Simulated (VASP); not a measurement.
Runs of VASP 6.6.1 on Ba. The structure is that of space group Fm-3m (No. 225), or close to it. The cells are those of the table. 

```csv
task,level,potentials or basis,cell,cutoff (eV),smearing,gap on the mesh (eV),pressure (GPa)
single point,RPBE+D4,"VASP PAW PBE potentials, release 64 (Ba_sv)","a = 4.632 Å, angles 60.0°, 1 atom",520,gaussian 0.1 eV,-,-0.4
relaxation of cell and atoms,PBEsol,"VASP PAW PBE potentials, release 64 (Ba_sv)","relaxed to 20 GPa from a = 4.572 Å, angles 60.0°, 1 atom",600,fermi-dirac 0.05 eV,none,19.9
single point,LDA,"VASP PAW LDA potentials, release 64 (Ba_sv)","a = 4.572 Å, angles 60.0°, 1 atom",520,methfessel-paxton 0.05 eV,none,-1.5
relaxation of cell and atoms,PBEsol,"VASP PAW PBE potentials, release 64 (Ba_sv)","relaxed from a = 4.572 Å, angles 60.0°, 1 atom",600,fermi-dirac 0.05 eV,none,0.0
single point,LDA,"VASP PAW LDA potentials, release 64 (Ba_sv)","a = 4.510 Å, angles 60.0°, 1 atom",520,methfessel-paxton 0.05 eV,none,-1.3
single point,LDA,"VASP PAW LDA potentials, release 64 (Ba_sv)","a = 4.541 Å, angles 60.0°, 1 atom",520,methfessel-paxton 0.05 eV,none,-1.4
single point,r2SCAN+D4,"VASP PAW PBE potentials, release 64 (Ba_sv)","a = 4.582, b = 4.516, c = 4.579 Å, angles 60.2, 60.4, 60.6°, 1 atom",520,methfessel-paxton 0.1 eV,(a),(b)
relaxation of cell and atoms,PBEsol,"VASP PAW PBE potentials, release 64 (Ba_sv)","relaxed to 10 GPa from a = 4.572 Å, angles 60.0°, 1 atom",600,fermi-dirac 0.05 eV,none,10.0
```

Alike in all rows: no spin polarisation; k mesh 7 × 7 × 7.

Fill in the values left out.

(a) 0.05; (b) -0.1.

Caveats: spin-orbit coupling is left out, which moves the levels of the heavy elements; the PAW data sets were made with another functional, which shifts forces and pressure a little (some runs); the cell is relaxed towards a set pressure, so the enthalpy falls and the energy may rise (some runs); pairwise dispersion overbinds metals, which lowers pressure and volume (some runs).

A k mesh can miss the band edges, and the runs leave out spin-orbit coupling on Ba.

A gap of «none» marks levels without a gap at the run's occupations.

Wall time of the runs: LDA single point (3 runs), 5.4 to 7.1 s each; RPBE+D4 single point, 25 s; PBEsol cell relaxation (3 runs), 49 s to 2.2 min each; r2SCAN+D4 single point, 3 min. They ran on one MPI rank of Intel Xeon 6975P-C (Granite Rapids) or Intel Xeon 8259CL. Launch command: `mpirun -np 1 vasp_std > vasp.out`. The times give a sense of scale, and aren't a controlled comparison. The hosts were shared with other jobs.
